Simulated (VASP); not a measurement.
# MnF2 (P4_2/mnm) in VASP: single point with PBE+U

Aim: the single point of MnF2 with PBE+U.

Program: VASP 6.6.1. These are calculated values, not measurements. Logs are shortened: lines on timing, memory, paths and dates and some standing lists are left out, and cuts for length are marked.

## 1. The cell of the first run

It takes space group P4_2/mnm (No. 136, tetragonal). The conventional cell has a = 4.984 Å, b = 4.984 Å, c = 3.365 Å, α = 90.00°, β = 90.00°, γ = 90.00°. Mn (site symmetry mmm) has 6 F at 2.15 to 2.17 Å within 2.8 Å. Within 2.8 Å of F (site symmetry m2m) lie 3 Mn at 2.15 to 2.17 Å and 1 F at 2.74 Å.

## 2. Single point, PBE+U, collinear spin, antiferromagnetic start

The input, INCAR:

```
PREC = Accurate
ENCUT = 700
EDIFF = 1E-6
ISMEAR = 0
SIGMA = 0.05
LREAL = F
LASPH = T
NELM = 200
ALGO = Normal
ISIF = 2
LWAVE = F
LCHARG = F
ISPIN = 2
MAGMOM = 5 -5 0 0 0 0
LORBIT = 11
LMAXMIX = 4
LDAU = T
LDAUTYPE = 2
LDAUL = 2 -1
LDAUU = 3.9 0
LDAUJ = 0 0
LDAUPRINT = 1
GGA = PE
NBANDS = 42
GGA_COMPAT = F
```

The input, KPOINTS:

```
Automatic mesh
0
Gamma
  3 3 4
```

The input, POSCAR:

```
MnF2
1.0
    4.9840532852      0.0000000000      0.0000000000
    0.0000000000      4.9840532852      0.0000000000
    0.0000000000      0.0000000000      3.3653698027
Mn F
2 4
Direct
    0.0000000000      0.0000000000      0.0000000000
    0.5000000000      0.5000000000      0.5000000000
    0.3053591869      0.3053591869      0.0000000000
    0.1946408131      0.8053591869      0.5000000000
    0.6946408131      0.6946408131      0.0000000000
    0.8053591869      0.1946408131      0.5000000000
```

Potentials or basis: VASP PAW PBE potentials, release 64 (Mn_sv, F).

Command:

```
> cat potpaw_PBE.64/Mn_sv/POTCAR potpaw_PBE.64/F/POTCAR > POTCAR
> mpirun -np 1 vasp_std > vasp.out
```

OUTCAR:

```text
PREC = Accurate
   ENCUT = 700
   EDIFF = 1E-6
   ISMEAR = 0
   LREAL = F
   LASPH = T
   NELM = 200
   ISIF = 2
   ISPIN = 2
   LORBIT = 11
   GGA = PE

 ion  position               nearest neighbor table
   1  0.000  0.000  0.000-   3 2.15   5 2.15   4 2.17   6 2.17   4 2.17   6 2.17
   2  0.500  0.500  0.500-   4 2.15   6 2.15   5 2.17   3 2.17   3 2.17   5 2.17
   3  0.305  0.305  0.000-   1 2.15   2 2.17   2 2.17
   4  0.195  0.805  0.500-   2 2.15   1 2.17   1 2.17
   5  0.695  0.695  0.000-   1 2.15   2 2.17   2 2.17
   6  0.805  0.195  0.500-   2 2.15   1 2.17   1 2.17

  LATTYP: Found a simple tetragonal cell.
 ALAT       =     4.9840532852
 C/A-ratio  =     0.6752274926

  Lattice vectors:

 A1 = (   4.9840532852,   0.0000000000,   0.0000000000)
 A2 = (   0.0000000000,   4.9840532852,   0.0000000000)
 A3 = (   0.0000000000,   0.0000000000,   3.3653698027)

Analysis of symmetry for initial positions (statically):
=====================================================================
 Subroutine PRICEL returns:
 Original cell was already a primitive cell.

 Routine SETGRP: Setting up the symmetry group for a
 simple tetragonal supercell.

 Subroutine GETGRP returns: Found 16 space group operations
 (whereof  8 operations were pure point group operations)
 out of a pool of 16 trial point group operations.

The static configuration has the point symmetry D_2h.
 The point group associated with its full space group is D_4h.

Analysis of symmetry for dynamics (positions and initial velocities):
=====================================================================
 Subroutine PRICEL returns:
 Original cell was already a primitive cell.

 Routine SETGRP: Setting up the symmetry group for a
 simple tetragonal supercell.

 Subroutine GETGRP returns: Found 16 space group operations
 (whereof  8 operations were pure point group operations)
 out of a pool of 16 trial point group operations.

The dynamic configuration has the point symmetry D_2h.
 The point group associated with its full space group is D_4h.

Analysis of structural, dynamic, and magnetic symmetry:
=====================================================================
 Subroutine PRICEL returns:
 Original cell was already a primitive cell.

 Routine SETGRP: Setting up the symmetry group for a
 simple tetragonal supercell.

 Subroutine GETGRP returns: Found 16 space group operations
 (whereof  8 operations were pure point group operations)
 out of a pool of 16 trial point group operations.

The overall configuration has the point symmetry D_2h.
 The point group associated with its full space group is D_4h.

 Subroutine INISYM returns: Found 16 space group operations
 (whereof  8 operations are pure point group operations),
 and found     1 'primitive' translations

----------------------------------------------------------------------------------------

                                     Primitive cell

  volume of cell :      83.5984

  direct lattice vectors                    reciprocal lattice vectors
     4.984053285  0.000000000  0.000000000     0.200639909  0.000000000  0.000000000
     0.000000000  4.984053285  0.000000000     0.000000000  0.200639909  0.000000000
     0.000000000  0.000000000  3.365369803     0.000000000  0.000000000  0.297144165
[... 146 lines left out ...]
  o =  0.0373  v =  0.0000  0.0000  0.0000  0.0000  0.0000  0.0000  0.7071  0.0000 -0.7071  0.0000      0.0000  0.0000  0.0000  0.0000  0.0000  0.0000  0.0000  0.0000  0.0000  0.0000
  o =  0.0397  v =  0.0000  0.0000  0.0000  0.0000  0.0000 -0.7943  0.0000  0.6075  0.0000 -0.0000      0.0000  0.0000  0.0000  0.0000  0.0000  0.0000  0.0000  0.0000  0.0000  0.0000
  o =  0.9197  v = -0.5942  0.0000 -0.8044  0.0000 -0.0000  0.0000  0.0000  0.0000  0.0000  0.0000      0.0000  0.0000  0.0000  0.0000  0.0000  0.0000  0.0000  0.0000  0.0000  0.0000
  o =  0.9223  v =  0.0000  0.7071 -0.0000  0.7071  0.0000  0.0000  0.0000  0.0000  0.0000  0.0000      0.0000  0.0000  0.0000  0.0000  0.0000  0.0000  0.0000  0.0000  0.0000  0.0000
  o =  0.9229  v =  0.0000  0.0000  0.0000  0.0000 -1.0000  0.0000  0.0000  0.0000  0.0000  0.0000      0.0000  0.0000  0.0000  0.0000  0.0000  0.0000  0.0000  0.0000  0.0000  0.0000
  o =  0.9488  v =  0.0000 -0.7071 -0.0000  0.7071  0.0000  0.0000  0.0000  0.0000  0.0000  0.0000      0.0000  0.0000  0.0000  0.0000  0.0000  0.0000  0.0000  0.0000  0.0000  0.0000
  o =  0.9498  v = -0.8044  0.0000  0.5942  0.0000  0.0000  0.0000  0.0000  0.0000  0.0000  0.0000      0.0000  0.0000  0.0000  0.0000  0.0000  0.0000  0.0000  0.0000  0.0000  0.0000

atom =   2  type =  1  l = 2

 onsite density matrix

spin component  1

  0.0280  0.0000  0.0154  0.0000  0.0000
  0.0000  0.0236  0.0000  0.0136  0.0000
  0.0154  0.0000  0.0196  0.0000  0.0000
  0.0000  0.0136  0.0000  0.0236  0.0000
  0.0000  0.0000  0.0000  0.0000  0.0088

spin component  2

  0.9391  0.0000  0.0144  0.0000 -0.0000
  0.0000  0.9356  0.0000  0.0133  0.0000
  0.0144  0.0000  0.9303  0.0000  0.0000
  0.0000  0.0133  0.0000  0.9356  0.0000
 -0.0000  0.0000  0.0000  0.0000  0.9229

 occupancies and eigenvectors

  o =  0.0078  v = -0.6075  0.0000  0.7943  0.0000 -0.0000  0.0000  0.0000  0.0000  0.0000  0.0000      0.0000  0.0000  0.0000  0.0000  0.0000  0.0000  0.0000  0.0000  0.0000  0.0000
  o =  0.0088  v = -0.0000 -0.0000  0.0000  0.0000  1.0000  0.0000  0.0000  0.0000  0.0000  0.0000      0.0000  0.0000  0.0000  0.0000  0.0000  0.0000  0.0000  0.0000  0.0000  0.0000
  o =  0.0100  v =  0.0000  0.7071  0.0000 -0.7071  0.0000  0.0000  0.0000  0.0000  0.0000  0.0000      0.0000  0.0000  0.0000  0.0000  0.0000  0.0000  0.0000  0.0000  0.0000  0.0000
  o =  0.0373  v =  0.0000 -0.7071  0.0000 -0.7071 -0.0000  0.0000  0.0000  0.0000  0.0000  0.0000      0.0000  0.0000  0.0000  0.0000  0.0000  0.0000  0.0000  0.0000  0.0000  0.0000
  o =  0.0397  v = -0.7943  0.0000 -0.6075  0.0000 -0.0000  0.0000  0.0000  0.0000  0.0000  0.0000      0.0000  0.0000  0.0000  0.0000  0.0000  0.0000  0.0000  0.0000  0.0000  0.0000
  o =  0.9197  v =  0.0000  0.0000  0.0000  0.0000  0.0000 -0.5942  0.0000  0.8044  0.0000 -0.0000      0.0000  0.0000  0.0000  0.0000  0.0000  0.0000  0.0000  0.0000  0.0000  0.0000
  o =  0.9223  v =  0.0000  0.0000  0.0000  0.0000  0.0000  0.0000 -0.7071 -0.0000  0.7071 -0.0000      0.0000  0.0000  0.0000  0.0000  0.0000  0.0000  0.0000  0.0000  0.0000  0.0000
  o =  0.9229  v =  0.0000  0.0000  0.0000  0.0000  0.0000  0.0000 -0.0000  0.0000  0.0000  1.0000      0.0000  0.0000  0.0000  0.0000  0.0000  0.0000  0.0000  0.0000  0.0000  0.0000
  o =  0.9488  v =  0.0000  0.0000  0.0000  0.0000  0.0000  0.0000 -0.7071  0.0000 -0.7071  0.0000      0.0000  0.0000  0.0000  0.0000  0.0000  0.0000  0.0000  0.0000  0.0000  0.0000
  o =  0.9498  v =  0.0000  0.0000  0.0000  0.0000  0.0000 -0.8044  0.0000 -0.5942  0.0000  0.0000      0.0000  0.0000  0.0000  0.0000  0.0000  0.0000  0.0000  0.0000  0.0000  0.0000

 number of electron      58.0000024 magnetization       0.0000000

 Free energy of the ion-electron system (eV)
  ---------------------------------------------------
  ext. energy  EPLUGINS =         0.00000000
  ---------------------------------------------------
  free energy    TOTEN  =       -37.66165665 eV

  energy without entropy =      -37.66165665  energy(sigma->0) =      -37.66165665

 E-fermi :   2.2509     XC(G=0):  -9.4446

 val. band max:        1.7452874673   @ k =   0.3333   0.0000   0.0000
 cond. band min:       5.2065085388   @ k =   0.0000   0.0000   0.0000
 fundamental gap:      3.4612210716
 Fermi energy:         2.2508632984

 spin component 1

 k-point     1 :       0.0000    0.0000    0.0000
  band No.  band energies     occupation
      1     -77.6628      1.00000
      2     -72.5133      1.00000
      3     -46.4652      1.00000
      4     -46.4173      1.00000
      5     -46.4092      1.00000
      6     -41.4110      1.00000
[... 385 lines left out ...]
     40      12.8558      0.00000
     41      13.9081      0.00000
 Fermi energy:         2.2508632984

 spin component 2

 k-point     1 :       0.0000    0.0000    0.0000
  band No.  band energies     occupation
      1     -77.6628      1.00000
      2     -72.5133      1.00000
      3     -46.4652      1.00000
      4     -46.4173      1.00000
      5     -46.4092      1.00000
      6     -41.4110      1.00000
[... 385 lines left out ...]
     40      12.9010      0.00000
     41      13.9936      0.00000
 [bands above 41 left out]

------------------------ aborting loop because EDIFF is reached ----------------------------------------

  FORCE on cell =-STRESS in cart. coord.  units (eV):
  Direction    XX          YY          ZZ          XY          YZ          ZX
  --------------------------------------------------------------------------------------
  -------------------------------------------------------------------------------------
  Total       -0.9424519     -0.9424519     -1.1992313      0.0000000      0.0000000      0.0000000
  in kB      -18.0622408    -18.0622408    -22.9834595      0.0000000      0.0000000      0.0000000
  external PRESSURE =     -19.7026470 kB  Pullay stress =       0.0000000 kB

 VOLUME and BASIS-vectors are now :
 -----------------------------------------------------------------------------
  energy-cutoff  :      700.00
  volume of cell :       83.60
      direct lattice vectors                 reciprocal lattice vectors
     4.984053285  0.000000000  0.000000000     0.200639909  0.000000000  0.000000000
     0.000000000  4.984053285  0.000000000     0.000000000  0.200639909  0.000000000
     0.000000000  0.000000000  3.365369803     0.000000000  0.000000000  0.297144165

 POSITION                                       TOTAL-FORCE (eV/Angst)
 -----------------------------------------------------------------------------------
      0.00000      0.00000      0.00000         0.000000     -0.000000      0.000000
      2.49203      2.49203      1.68268         0.000000     -0.000000      0.000000
      1.52193      1.52193      0.00000        -0.004968     -0.004968     -0.000000
      0.97010      4.01395      1.68268         0.004968     -0.004968      0.000000
      3.46213      3.46213      0.00000         0.004968      0.004968      0.000000
      4.01395      0.97010      1.68268        -0.004968      0.004968      0.000000
 -----------------------------------------------------------------------------------
    total drift:                               -0.000000     -0.000000     -0.000000

  FREE ENERGIE OF THE ION-ELECTRON SYSTEM (eV)
  ---------------------------------------------------
  free  energy   TOTEN  =       -37.6616566505 eV

  energy  without entropy=      -37.6616566505  energy(sigma->0) =      -37.66165665

 total charge

# of ion       s       p       d       tot
------------------------------------------
    1        2.082   5.997   4.745  12.825
    2        2.082   5.997   4.745  12.825
    3        1.728   4.369   0.000   6.096
    4        1.728   4.369   0.000   6.096
    5        1.728   4.369   0.000   6.096
    6        1.728   4.369   0.000   6.096
--------------------------------------------------
tot         11.077  29.468   9.490  50.035

 magnetization (x)

# of ion       s       p       d       tot
------------------------------------------
    1        0.013   0.012   4.542   4.567
    2       -0.013  -0.012  -4.542  -4.567
    3       -0.002  -0.016   0.000  -0.018
    4        0.002   0.016   0.000   0.018
    5       -0.002  -0.016   0.000  -0.018
    6        0.002   0.016   0.000   0.018
--------------------------------------------------
tot          0.000   0.000  -0.000  -0.000
```

It took 70 s on 1 thread of AMD EPYC 9R45 (Zen 5), shared host; peak memory 0.29 GiB.

What came out:

```yaml
Free_energy: -37.6617 eV
Pressure: -2.0 GPa
Largest_force: 0.007 eV/Å
Band_gap_on_the_k_mesh: 3.46 eV (least direct gap 3.49 eV)
Net_moment: 0.00 μB per cell
Site_moments: Mn +4.57, -4.57; F -0.02, +0.02 (each value once) μB
Valence_electrons_inside_the_program's_atomic_spheres: Mn 12.82; F 6.10
```

Forces on the atoms (eV/Å):
```
Mn   0.000  0.000  0.000
Mn   0.000  0.000  0.000
F   -0.005 -0.005  0.000
F    0.005 -0.005  0.000
F    0.005  0.005  0.000
F   -0.005  0.005  0.000
```

Stress tensor (GPa, compression positive):
```
-1.81  0.00  0.00
 0.00 -1.81  0.00
 0.00  0.00 -2.30
```

Levels at points of the mesh, in eV from the valence-band top:
Spin up:
```tsv
k point	band 26	band 27	band 28	band 29	band 30	band 31	band 32	band 33
(0.00, 0.00, 0.00)	-1.60	-1.35	-0.45	-0.02	3.46	5.43	5.98	6.05
(0.00, 0.00, 0.50)	-1.46	-1.10	-0.66	-0.44	5.74	5.75	5.86	6.52
```
Spin down:
```csv
k point,band 27,band 28,band 29,band 30,band 31,band 32
"(0.00, 0.00, 0.00)",-1.35,-0.45,-0.02,3.46,5.43,5.98
"(0.00, 0.00, 0.50)",-1.10,-0.66,-0.44,5.74,5.75,5.86
```

Eigenvalues of the final occupation matrices:
| site | spin | trace | eigenvalues |
| --- | --- | --- | --- |
| site 1 d | 1 | 4.66 | 0.92 0.92 0.92 0.95 0.95 |
| site 1 d | 2 | 0.10 | 0.01 0.01 0.01 0.04 0.04 |
| site 2 d | 1 | 0.10 | 0.01 0.01 0.01 0.04 0.04 |
| site 2 d | 2 | 4.66 | 0.92 0.92 0.92 0.95 0.95 |

Caveat: the k points lie up to 0.47 Å⁻¹ apart. The state reached can hang on the start; a lower one may exist.
